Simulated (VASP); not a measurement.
# LiIn32O48 (a cell with a defect) in VASP: single point with PBE

Aim: the single point of LiIn32O48 (a cell with a defect) with PBE.

All numbers are computed with VASP 6.6.1; they aren't measurements. Logs are shortened: lines on timing, memory, paths and dates and some standing lists are left out, and cuts for length are marked.

## (1) The cell of the first run

The cell holds a defect, 81 atoms: a = 10.289 Å, b = 10.289 Å, c = 10.289 Å, α = 90.00°, β = 90.00°, γ = 90.00°.

## (2) Single point, PBE

INCAR

```
PREC = Accurate ; ENCUT = 650
EDIFF = 1E-6 ; ISMEAR = -1
SIGMA = 0.01 ; LREAL = Auto
LASPH = T ; NELM = 120
ALGO = Normal ; ISIF = 2
LWAVE = F ; LCHARG = F
GGA = PE ; NELECT = 706.0
NBANDS = 400 ; GGA_COMPAT = F
```

KPOINTS

```
Automatic mesh
0
Gamma
  1 1 1
```

POSCAR

```
LiIn32O48
1.0
   10.2885650300      0.0000000000      0.0000000000
    0.0000000000     10.2885650300      0.0000000000
    0.0000000000      0.0000000000     10.2885650300
In O Li
32 48 1
Direct
    0.0012813254      0.7501127686      0.5356518605
    0.5000485476      0.2509653185      0.0324524362
   -0.0018597346      0.2501633602      0.4684733960
    0.5004291643      0.7522429977      0.9638574448
    0.2496429767      0.7514245162      0.2511386177
    0.7522275436      0.2504311333      0.7525096043
    0.2486833677      0.2505445601      0.7518530502
    0.7535756422      0.7533941786      0.2512806200
    0.0338040338      0.5022468133      0.2522936865
    0.5361500835     -0.0016475573      0.7523867495
    0.4650302531     -0.0020287572      0.2504910055
    0.9664708315      0.5008080315      0.7498979671
    0.0014220642      0.7502581728      0.0347919267
    0.5026706820      0.2473000844      0.5492067148
   -0.0014300342      0.2497197610      0.9634359088
    0.5005472566      0.7517308757      0.4672395991
    0.2503986700      0.0349971059      0.5026230563
    0.7527408319      0.5365681204     -0.0011686761
    0.0350988694     -0.0005814222      0.7509286259
    0.5394024321      0.5174832432      0.2428595234
    0.2503342296      0.7494346371      0.7498043680
    0.7521661162      0.2531313154      0.2505355210
    0.2298005595      0.2403943594      0.2417664653
    0.7514805979      0.7506555071      0.7504894004
    0.4657704924      0.5021789710      0.7513482179
    0.9631771750     -0.0008046798      0.2503849655
    0.2492425321      0.4665985962      0.0005495421
    0.7509994812      0.9658603480      0.5014556437
    0.2498320215      0.9639963368     -0.0003522357
    0.7490749174      0.4669296433      0.5017522837
    0.2506921998      0.5328122031      0.4998161537
    0.7498013550      0.0359007305      0.0015167324
    0.3883094473      0.1592207461      0.3849853686
    0.8914301434      0.6556634458      0.8828633511
    0.1539066911      0.3804068875      0.3880470200
    0.6564066981      0.8841604221      0.8905288515
    0.3456829003      0.6175814588      0.8908672855
    0.8435211300      0.1187089741      0.3906382463
    0.1109776725      0.1552629541      0.6180036751
    0.6153247787      0.6631077298      0.1142153446
    0.3427162087      0.1167087924      0.1118459179
    0.8455134389      0.6177025641      0.6106531845
    0.3900124058      0.6544589047      0.6166928023
    0.8892002892      0.1566313665      0.1180941168
    0.1136411148      0.1060723237      0.3481139488
    0.6180689903      0.6115733323      0.8454172156
    0.3844565290      0.6126845660      0.3443904947
    0.8829891218      0.1096758388      0.8460249777
    0.3830698439      0.8894707837      0.8451370016
    0.8809858298      0.3914936620      0.3469661697
    0.3902185570      0.8448877929      0.1176711229
    0.8891029967      0.3457008815      0.6184694349
    0.1174221086      0.3902239028      0.8453389734
    0.6180784183      0.8908602874      0.3458630032
    0.1170422694      0.8898894038      0.1556563034
    0.6185590489      0.3905578658      0.6585795959
    0.1119489449      0.6547505877      0.3841196502
    0.6108084054      0.1558639125      0.8845967318
    0.1111983058      0.8443825718      0.8830332484
    0.6051851723      0.3454327197      0.3855830224
    0.3455748192      0.8852918724      0.3907622675
    0.8455793373      0.3834835070      0.8905117452
    0.3457726116      0.3824731621      0.6129907311
    0.8453922364      0.8845588256      0.1102406406
    0.1566645101      0.6166179619      0.1120210638
    0.6572727081      0.1163458652      0.6148253893
    0.1183951306      0.6095850084      0.6548173609
    0.6138967856      0.1161883116      0.1590853530
    0.3885425216      0.3469307906      0.8865108957
    0.8912149530      0.8459649110      0.3842260790
    0.1559085252      0.8828498409      0.6112558925
    0.6541347584      0.3880705413      0.1123018610
    0.1551079276      0.1172164434      0.8908812816
    0.6572069069      0.6190594103      0.3892120999
    0.3830155117      0.1091204650      0.6588757499
    0.8840392196      0.6119925356      0.1557014992
    0.3854699842      0.3836233710      0.1664109616
    0.8837788334      0.8899274071      0.6555734430
    0.1063588554      0.3474130736      0.1145239396
    0.6112830100      0.8452291427      0.6181121450
    0.4612460519      0.2933866862      0.3039473426
```

Potentials or basis: VASP PAW PBE potentials, release 64 (In_d, O, Li_sv).

Launch:

```sh
cat potpaw_PBE.64/In_d/POTCAR potpaw_PBE.64/O/POTCAR potpaw_PBE.64/Li_sv/POTCAR > POTCAR
mpirun -np 1 vasp_gam > vasp.out
```

OUTCAR:

```text
PREC = Accurate
   ENCUT = 650
   EDIFF = 1E-6
   ISMEAR = -1
   LREAL = Auto
   LASPH = T
   NELM = 120
   ISIF = 2
   GGA = PE
   NELECT = 706.0

 ion  position               nearest neighbor table
   1  0.001  0.750  0.536-  70 2.16  57 2.17  71 2.24  42 2.24  67 2.25  78 2.25  21 3.38  24 3.39
                            12 3.40  19 3.41  28 3.42  31 3.42   8 3.88   5 3.89   9 3.89  17 3.91
   2  0.500  0.251  0.032-  69 2.13  58 2.14  68 2.23  77 2.27  72 2.28  41 2.28  81 2.86  32 3.41
                            27 3.42  22 3.43  11 3.46  20 3.52  23 3.52   7 3.88   6 3.88  25 3.89
   3  0.998  0.250  0.468-  52 2.15  39 2.16  38 2.24  35 2.25  50 2.26  45 2.27  23 3.34  22 3.38
                            30 3.41  17 3.43   9 3.44  26 3.44   6 3.87  28 3.89  12 3.89   7 3.89
   4  0.500  0.752  0.964-  40 2.15  51 2.17  49 2.22  36 2.23  37 2.24  46 2.25  10 3.36  21 3.39
                            24 3.39  25 3.40  29 3.40  18 3.43  20 3.77  11 3.90  32 3.91   5 3.92
   5  0.250  0.751  0.251-  55 2.20  57 2.21  47 2.21  65 2.21  51 2.21  61 2.22  11 3.37  13 3.39
                            29 3.39   9 3.39  31 3.41  16 3.41  20 3.83   1 3.89  26 3.90  17 3.90
   6  0.752  0.250  0.753-  62 2.19  48 2.20  52 2.20  66 2.21  56 2.21  58 2.22  14 3.31  15 3.34
                            32 3.38  12 3.39  30 3.41  10 3.42   3 3.87   2 3.88  18 3.88  19 3.89
   7  0.249  0.251  0.752-  53 2.19  73 2.20  39 2.21  63 2.21  75 2.22  69 2.23  14 3.34  15 3.37
                            27 3.39  17 3.39  19 3.39  25 3.42   2 3.88  12 3.88   3 3.89  31 3.89
   8  0.754  0.753  0.251-  70 2.19  64 2.20  40 2.21  76 2.21  54 2.21  74 2.22  20 3.28  26 3.32
                            28 3.38  13 3.39  16 3.42  18 3.42   9 3.87  32 3.88   1 3.88  11 3.89
   9  0.034  0.502  0.252-  76 2.15  50 2.17  57 2.22  35 2.25  65 2.25  79 2.26  23 3.37   5 3.39
[... 89 lines left out ...]
  75  0.383  0.109  0.659-  10 2.17  14 2.19   7 2.22  17 2.24
  76  0.884  0.612  0.156-   9 2.15   8 2.21  13 2.24  18 2.24
  77  0.385  0.384  0.166-  81 1.86  20 2.24   2 2.27  23 2.31  27 2.37
  78  0.884  0.890  0.656-  19 2.16  24 2.20  28 2.23   1 2.25
  79  0.106  0.347  0.115-  23 2.13  15 2.16  27 2.24   9 2.26
  80  0.611  0.845  0.618-  16 2.15  24 2.21  10 2.23  28 2.25
  81  0.461  0.293  0.304-  33 1.78  60 1.78  77 1.86  20 2.52  23 2.53  14 2.60   2 2.86  22 3.07
                            11 3.09

  LATTYP: Found a simple cubic cell.
 ALAT       =    10.2885650300

  Lattice vectors:

 A1 = (  10.2885650300,   0.0000000000,   0.0000000000)
 A2 = (   0.0000000000,  10.2885650300,   0.0000000000)
 A3 = (   0.0000000000,   0.0000000000,  10.2885650300)

Analysis of symmetry for initial positions (statically):
=====================================================================
 Subroutine PRICEL returns:
 Original cell was already a primitive cell.

 Routine SETGRP: Setting up the symmetry group for a
 simple cubic supercell.

 Subroutine GETGRP returns: Found  1 space group operations
 (whereof  1 operations were pure point group operations)
 out of a pool of 48 trial point group operations.

The static configuration has the point symmetry C_1 .

Analysis of symmetry for dynamics (positions and initial velocities):
=====================================================================
 Subroutine PRICEL returns:
 Original cell was already a primitive cell.

 Routine SETGRP: Setting up the symmetry group for a
 simple cubic supercell.

 Subroutine GETGRP returns: Found  1 space group operations
 (whereof  1 operations were pure point group operations)
 out of a pool of 48 trial point group operations.

The dynamic configuration has the point symmetry C_1 .

 Subroutine INISYM returns: Found  1 space group operations
 (whereof  1 operations are pure point group operations),
 and found     1 'primitive' translations

----------------------------------------------------------------------------------------

[... 202 lines left out ...]

 Found      1 irreducible k-points:

 Following reciprocal coordinates:
            Coordinates               Weight
  0.000000  0.000000  0.000000      1.000000
   k-points           NKPTS =      1   k-points in BZ     NKDIM =      1   number of bands    NBANDS=    400
   number of dos      NEDOS =    301   number of ions     NIONS =     81
   total plane-waves  NPLWV = 729000
   dimension x,y,z NGX =    90 NGY =   90 NGZ =   90
   dimension x,y,z NGXF=   180 NGYF=  180 NGZF=  180
   ions per type =              32  48   1
   NGX,Y,Z   is equivalent  to a cutoff of  14.54, 14.54, 14.54 a.u.
   NGXF,Y,Z  is equivalent  to a cutoff of  29.08, 29.08, 29.08 a.u.
 SYSTEM =  unknown system
   PREC   = accura    normal or accurate (medium, high low for compatibility)
   ISTART =      0    job   : 0-new  1-cont  2-samecut
   ICHARG =      2    charge: 1-file 2-atom 10-const
   ISPIN  =      1    spin polarized calculation?
   LNONCOLLINEAR =      F non collinear calculations
   LSORBIT =      F    spin-orbit coupling
   LASPH  =      T    aspherical Exc in radial PAW
   ENCUT  =  650.0 eV  47.77 Ry    6.91 a.u.  21.39 21.39 21.39*2*pi/ulx,y,z
   NELM   =    120;   NELMIN=  2; NELMDL= -5     # of ELM steps
   EDIFF  = 0.1E-05   stopping-criterion for ELM
   LREAL  =      T    real-space projection
   EDIFFG = 0.1E-04   stopping-criterion for IOM
   NSW    =      0    number of steps for IOM
   IBRION =     -1    ionic relax: 0-MD 1-quasi-New 2-CG
   NFREE  =      0    steps in history (QN), initial steepest desc. (CG)
   ISIF   =      2    stress and relaxation
   ISYM   =      2    0-nonsym 1-usesym 2-fastsym
   POTIM  = 0.5000    time-step for ionic-motion
   TEBEG  =    0.0;   TEEND  =   0.0 temperature during run
   PSTRESS=    0.0 pullay stress
   NELECT =     706.0000    total number of electrons
   NUPDOWN=      -1.0000    fix difference up-down
   EMIN   =  10.00;   EMAX   =-10.00  energy-range for DOS
   EFERMI =   0.00;   METHOD = LEGACY
   ISMEAR =    -1;   SIGMA  =   0.01  broadening in eV -4-tet -1-fermi 0-gaus
   EFERMI_NEDOS =   21; number of points for ismear=-14 and -15
   IALGO  =     38    algorithm
   IMIX   =      4    mixing-type and parameters
     AMIX     =   0.40;   BMIX     =  1.00
     AMIX_MAG =   1.60;   BMIX_MAG =  1.00
  volume/ion in A,a.u.               =      13.45        90.74
  Fermi-wavevector in a.u.,A,eV,Ry     =   1.416843  2.677444 27.312918  2.007443
  Thomas-Fermi vector in A             =   2.538135
   LORBIT       =      0    0 simple, 1 ext, 2 COOP (PROOUT), +10 PAW based schemes
   GGA     = PE    functional components
   LHFCALC =     F    Hartree Fock is set to
   AEXX    =    0.0000 exact exchange contribution
   IVDW    =     0    specifies the selected vdW correction
   LEPSILON=     F    determine dielectric tensor
   LRPA    =     F    only Hartree local field effects (RPA)
 non-spin polarized calculation
  energy-cutoff  :      650.00
  volume of cell :     1089.09
 maximum number of plane-waves:     20422
 NGX is ok and might be reduce to    90
   NGX = 43   NGY = 43   NGZ = 43

 number of electron     705.9999947 magnetization

 Free energy of the ion-electron system (eV)
  ---------------------------------------------------
  ext. energy  EPLUGINS =         0.00000000
  ---------------------------------------------------
  free energy    TOTEN  =      -454.57753205 eV

  energy without entropy =     -454.57753205  energy(sigma->0) =     -454.57753205

 E-fermi :   5.3011     XC(G=0): -10.7640

 val. band max:        5.0173509021   @ k =   0.0000   0.0000   0.0000
 cond. band min:       5.9378219901   @ k =   0.0000   0.0000   0.0000
 fundamental gap:      0.9204710880
 Fermi energy:         5.3010552517

 k-point     1 :       0.0000    0.0000    0.0000
  band No.  band energies     occupation
      1     -38.3359      2.00000
      2     -12.4948      2.00000
      3     -12.1485      2.00000
      4     -12.1084      2.00000
      5     -12.0861      2.00000
      6     -12.0515      2.00000
[... 357 lines left out ...]
    364      10.2345      0.00000
    365      10.2681      0.00000
 [bands above 365 left out]

------------------------ aborting loop because EDIFF is reached ----------------------------------------

  FORCE on cell =-STRESS in cart. coord.  units (eV):
  Direction    XX          YY          ZZ          XY          YZ          ZX
  --------------------------------------------------------------------------------------
  -------------------------------------------------------------------------------------
  Total       -5.2557186     -5.0548988     -5.0963570      2.3157469     -1.1799984      0.6859509
  in kB       -7.7317582     -7.4363296     -7.4973193      3.4067264     -1.7359114      1.0091117
  external PRESSURE =      -7.5551357 kB  Pullay stress =       0.0000000 kB

 VOLUME and BASIS-vectors are now :
 -----------------------------------------------------------------------------
  energy-cutoff  :      650.00
  volume of cell :     1089.09
      direct lattice vectors                 reciprocal lattice vectors
    10.288565030  0.000000000  0.000000000     0.097195284  0.000000000  0.000000000
     0.000000000 10.288565030  0.000000000     0.000000000  0.097195284  0.000000000
     0.000000000  0.000000000 10.288565030     0.000000000  0.000000000  0.097195284

 POSITION                                       TOTAL-FORCE (eV/Angst)
 -----------------------------------------------------------------------------------
      0.01318      7.71758      5.51109        -0.004226      0.000931     -0.000331
      5.14478      2.58207      0.33389        -0.001057      0.011339     -0.012370
     10.26943      2.57382      4.81992        -0.000730      0.002977     -0.000936
      5.14870      7.73950      9.91671         0.000567      0.001695      0.002710
      2.56847      7.73108      2.58386        -0.005399      0.006530      0.010892
      7.73934      2.57658      7.74224        -0.001102      0.007020     -0.012911
[... 73 lines left out ...]
      6.28923      8.69619      6.35949        -0.010380      0.002799     -0.000207
      4.74556      3.01853      3.12718         0.253261     -0.262699     -0.256124
 -----------------------------------------------------------------------------------
    total drift:                               -0.036846     -0.007209     -0.033499

  FREE ENERGIE OF THE ION-ELECTRON SYSTEM (eV)
  ---------------------------------------------------
  free  energy   TOTEN  =      -454.5775320466 eV

  energy  without entropy=     -454.5775320466  energy(sigma->0) =     -454.57753205
```

Run time: 44 min. Hardware: 1 thread of Intel Xeon 8259CL, shared host; peak memory 1.4 GiB.

Results:

| Quantity | Value |
| --- | --- |
| Free energy | -454.5775 eV |
| Largest force | 0.446 eV/Å |

Forces on the atoms (eV/Å):
```
In  -0.004  0.001  0.000
In  -0.001  0.011 -0.012
In  -0.001  0.003 -0.001
In   0.001  0.002  0.003
In  -0.005  0.007  0.011
In  -0.001  0.007 -0.013
In   0.001  0.008  0.001
In  -0.010 -0.009  0.011
In  -0.001 -0.006  0.006
In  -0.015  0.000 -0.009
In  -0.004 -0.041 -0.006
In   0.000  0.002  0.001
In  -0.013  0.002 -0.010
In  -0.037  0.043  0.011
In   0.010  0.018  0.004
In  -0.011  0.000 -0.009
In  -0.009 -0.015  0.008
In  -0.008  0.009  0.009
In  -0.010 -0.003 -0.001
In  -0.045 -0.008  0.037
In  -0.004 -0.002 -0.004
In   0.048  0.018 -0.005
In   0.024  0.049  0.056
In   0.006 -0.001  0.003
In  -0.003 -0.002  0.004
In   0.001 -0.008  0.011
In   0.004 -0.008  0.027
In   0.010  0.008 -0.013
In  -0.004  0.007  0.002
In   0.001  0.008 -0.002
In   0.011 -0.008 -0.015
In   0.012 -0.002 -0.001
O   -0.018 -0.046  0.024
O    0.004  0.008 -0.004
O   -0.016  0.004  0.019
O    0.000 -0.007  0.012
O   -0.004  0.007  0.015
O   -0.004  0.005  0.002
O   -0.013  0.009  0.009
O   -0.010  0.005  0.001
O    0.000  0.014  0.004
O   -0.006  0.012 -0.002
O    0.006  0.009  0.009
O   -0.002  0.000  0.007
O    0.005 -0.009  0.019
O   -0.004 -0.003 -0.004
O   -0.018  0.014 -0.003
O    0.000 -0.005 -0.012
O   -0.009  0.009 -0.009
O   -0.004  0.011  0.001
O    0.000  0.004  0.003
O    0.003 -0.002  0.006
O   -0.008  0.007  0.001
O   -0.002  0.012 -0.003
O    0.003  0.013  0.004
O    0.005  0.013  0.001
O   -0.010  0.011 -0.002
O    0.000 -0.008 -0.003
O   -0.008 -0.001 -0.001
O    0.053  0.016  0.012
O   -0.013 -0.001  0.012
O   -0.012  0.000  0.009
O   -0.016  0.003 -0.002
O   -0.005 -0.001  0.000
O   -0.007  0.010 -0.003
O   -0.008  0.012 -0.018
O    0.001 -0.008  0.003
O   -0.014  0.016  0.020
O   -0.004  0.007 -0.016
O    0.003 -0.004  0.003
O    0.001 -0.004 -0.005
O   -0.011 -0.010  0.002
O    0.002  0.008  0.014
O    0.004  0.011  0.025
O   -0.014 -0.001  0.007
O   -0.011 -0.007  0.003
O   -0.012  0.019 -0.013
O   -0.005  0.006  0.003
O   -0.014  0.013  0.007
O   -0.010  0.003  0.000
Li   0.253 -0.263 -0.256
```

Caveat: the k points lie up to 0.61 Å⁻¹ apart; the cell carries a net charge on a neutralising background, which shifts energy and pressure; the cell is charged against a uniform background, so pressure and absolute levels hang on convention; spin-orbit coupling is left out, which moves the levels of the heavy elements.
